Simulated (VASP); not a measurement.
Input of a VASP 6.6.1 run:

INCAR

```
SYSTEM = Al2Ru
ALGO = Normal ; EDIFF = 1E-6
ENCUT = 500 ; GGA = PS
GGA_COMPAT = .FALSE. ; ISIF = 2
ISMEAR = 0 ; LASPH = .TRUE.
LCHARG = .FALSE. ; LREAL = .FALSE.
LWAVE = .FALSE. ; NBANDS = 29
NELM = 120 ; PREC = Accurate
SIGMA = 0.03
```

File KPOINTS:

```
k-points
0
G
  10 10 10
  0 0 0
```

The input POSCAR:

```
Al2Ru
1.0
    0.0000000000      3.9876480409      4.3850793490
    2.3505690921      0.0000000000      4.3850793490
    2.3505690921      3.9876480409      0.0000000000
Al Ru
4 2
Direct
    0.0789481736      0.4210518264      0.0789481736
    0.4210518264      0.0789481736      0.4210518264
    0.1710518264      0.8289481736      0.1710518264
    0.8289481736      0.1710518264      0.8289481736
    0.7599770144      0.7599770144      0.7400229856
    0.5000000000      0.5000000000      0.5000000000
```

Potentials or basis: VASP PAW PBE potentials, release 64 (Al, Ru_pv).

Run with:

```bash
$ cat potpaw_PBE.64/Al/POTCAR potpaw_PBE.64/Ru_pv/POTCAR > POTCAR
$ mpirun -np 1 vasp_std > vasp.out
```

Question: Predict the pressure.

Answer: 0.4 GPa.

Question: Estimate the largest force.

Answer: 1.422 eV/Å.

Stress tensor (GPa, compression positive):
```
0.34 0.01 0.00
0.01 0.27 0.00
0.00 0.00 0.72
```

Caveat: the cell differs from its parent crystal (atom 5 (Ru) moved +0.087 Å along Cartesian [0 0 1]); the PAW data sets were made with another functional, which shifts forces and pressure a little.

Timing: the PBEsol single point behind this (6 atoms in its input) took 18 min of wall time on one MPI rank of Intel Xeon 8259CL. The host was shared with other jobs.
